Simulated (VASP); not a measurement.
## SmTa3Cl2: single point with PBE

The system is SmTa3Cl2.

```
CELL_PARAMETERS angstrom
5.40656 0.00000 0.00000
-2.70328 4.68222 0.00000
0.00000 0.00000 4.94286
ATOMIC_POSITIONS crystal
Sm 0.00000 0.00000 0.00000
Ta 0.50000 0.00000 0.50000
Ta 0.50000 0.50000 0.50000
Ta 0.00000 0.50000 0.50000
Cl 0.33333 0.66667 0.00000
Cl 0.66667 0.33333 0.00000
```

The cell was built from a structure type or drawn by symmetry, and may not be a known phase.

- Program: VASP 6.6.1
- Task: single point
- Functional: PBE
- Potentials or basis: VASP PAW PBE potentials, release 64 (Sm_3, Ta_pv, Cl), 4f in core
- Cutoff: 500 eV
- k mesh: 3 × 3 × 4
- Occupations: gaussian, width 0.2 eV
- Spin: no spin polarisation

The pressure is -0.1 GPa. The band gap on the k mesh is zero (bands 29 and 30 overlap by 1.61 eV).

Stress tensor (GPa, compression positive):
```
-0.25  0.00  0.00
 0.00 -0.25  0.00
 0.00  0.00  0.22
```

Levels at points of the mesh, in eV from the Fermi level:
| k point | band 27 | band 28 | band 29 | band 30 | band 31 | band 32 | band 33 | band 34 |
| --- | --- | --- | --- | --- | --- | --- | --- | --- |
| (0.00, 0.00, 0.00) | -2.26 | -0.26 | 0.85 | 2.39 | 2.39 | 2.41 | 2.85 | 2.85 |
| (0.00, 0.00, 0.50) | -0.42 | -0.42 | -0.06 | -0.06 | 0.02 | 0.02 | 0.50 | 2.28 |

It took 36 s on 1 thread of Intel(R) Xeon(R) Platinum 8259CL CPU @ 2.50GHz (Skylake/Cascade Lake), on a shared host, peak memory 0.24 GiB.

Caveat: the k points lie up to 0.45 Å⁻¹ apart, too coarse for converged energies and pressures of a metal; spin-orbit coupling is left out, which moves the levels of the heavy elements; the 4f electrons are frozen in the core, so they carry no moment and show no levels; the run has no spin polarisation. Spin polarisation is off, so any magnetic state and its effect on volume and gap are missing.
